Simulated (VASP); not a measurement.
Here is a VASP 6.6.1 calculation.

Contents of INCAR:

```
SYSTEM = CoSi2
PREC     = Accurate       ! precision mode
ENCUT    = 520            ! plane-wave cutoff, eV
EDIFF    = 1E-6           ! SCF threshold, eV
ISMEAR   = 0              ! smearing method
SIGMA    = 0.15           ! smearing width, eV
LREAL    = .FALSE.        ! projectors in reciprocal space
LASPH    = .TRUE.         ! aspherical terms in the spheres
NELM     = 80             ! most SCF steps
ALGO     = Normal         ! electronic algorithm
ISIF     = 2              ! what is computed and relaxed
LWAVE    = .FALSE.        ! write WAVECAR
LCHARG   = .FALSE.        ! write CHGCAR
GGA      = PS             ! functional
NBANDS   = 16             ! bands
```

KPOINTS

```
regular mesh
0
G
  16 16 16
  0 0 0
```

POSCAR

```
CoSi2
1.0
    0.0000000000      2.6861368292      2.6861368292
    2.6562539720      0.0298828572      2.6562539720
    2.6562539720      2.6562539720      0.0298828572
Co Si
1 2
Direct
    0.0000000000      0.0000000000      0.0000000000
    0.2500000000      0.2500000000      0.2500000000
    0.7500000000      0.7500000000      0.7500000000
```

Potentials or basis: VASP PAW PBE potentials, release 64 (Co, Si).

Command:

```console
$ cat potpaw_PBE.64/Co/POTCAR potpaw_PBE.64/Si/POTCAR > POTCAR
$ mpirun -np 1 vasp_std > vasp.out
```

(1) Estimate the pressure.

(2) What does it give for the band gap on the k mesh?

(3) What does it give for the largest force?

Results:

(1) 0.1 GPa.

(2) zero (an odd number of electrons rules out a gap without spin polarisation).

(3) 0.214 eV/Å.

Caveat: the cell differs from its parent crystal (strain +0.0225 x Voigt [0, 0, 0, 1, 0, 0]); the PAW data sets were made with another functional, which shifts forces and pressure a little; the run has no spin polarisation.

The PBEsol single point behind this (3 atoms in its input) took 3.3 min (wall time) on one MPI rank of Intel Xeon Platinum 8488C (Sapphire Rapids). The host was shared with other jobs.
